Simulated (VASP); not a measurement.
Crystal: Pt2Cl.

```
Pt Cl
1.0
     1.41882    0.81915    7.21749
    -1.41882    0.81915    7.21749
     0.00000   -1.63831    7.21749
Pt Cl
2 1
Direct
  0.22980 0.22980 0.22980
  0.00353 0.00353 0.00353
  0.11093 0.11093 0.11093
```

```yaml
Program: VASP 6.6.1
Task: relaxation of cell and atoms
Functional: PBE
Potentials_or_basis: VASP PAW PBE potentials, release 64 (Pt, Cl)
Cutoff: 500 eV
k_mesh: 6 × 6 × 6
Occupations: gaussian, width 0.1 eV
Spin: no spin polarisation
```

At the start: pressure -1.2 GPa; volume 16.78 Å³/atom.

Question: Where does the relaxation end?

Answer: Over 9 steps the energy falls by 13.5 meV/atom and the volume is 16.54 Å³/atom (-1.4 %); space group R3m (No. 160, to 0.1 Å) before, R-3m (No. 166, to 0.1 Å).

The path:
```tsv
step	energy change (eV)	largest force (eV/Å)	pressure (GPa)	volume (Å³)
1	0.0000	0.5540	-1.20	50.33
2	-0.0186	0.3805	1.15	49.42
3	-0.0198	0.3964	2.03	49.13
4	-0.0316	0.2972	1.09	49.32
5	-0.0391	0.1310	-0.14	49.65
6	-0.0391	0.1311	-0.09	49.63
7	-0.0402	0.0804	0.03	49.59
8	-0.0404	0.0454	0.12	49.57
9	-0.0405	0.0235	-0.08	49.62
```

Final structure:
```
Pt Cl
1.0
     1.41670    0.81793    7.13690
    -1.41670    0.81793    7.13690
     0.00000   -1.63586    7.13690
Pt Cl
2 1
Direct
  0.22732 0.22732 0.22732
  0.00206 0.00206 0.00206
  0.11488 0.11488 0.11488
```

Caveat: the k points lie up to 0.43 Å⁻¹ apart in the final cell, too coarse for converged energies and pressures of a metal.

The PBE cell relaxation behind this (3 atoms in its input) needed 13 min of wall time on one MPI rank of Intel Xeon 8481C. Launch command: `mpirun -np 1 vasp_std > vasp.out`. The host was shared, so the time is rough.
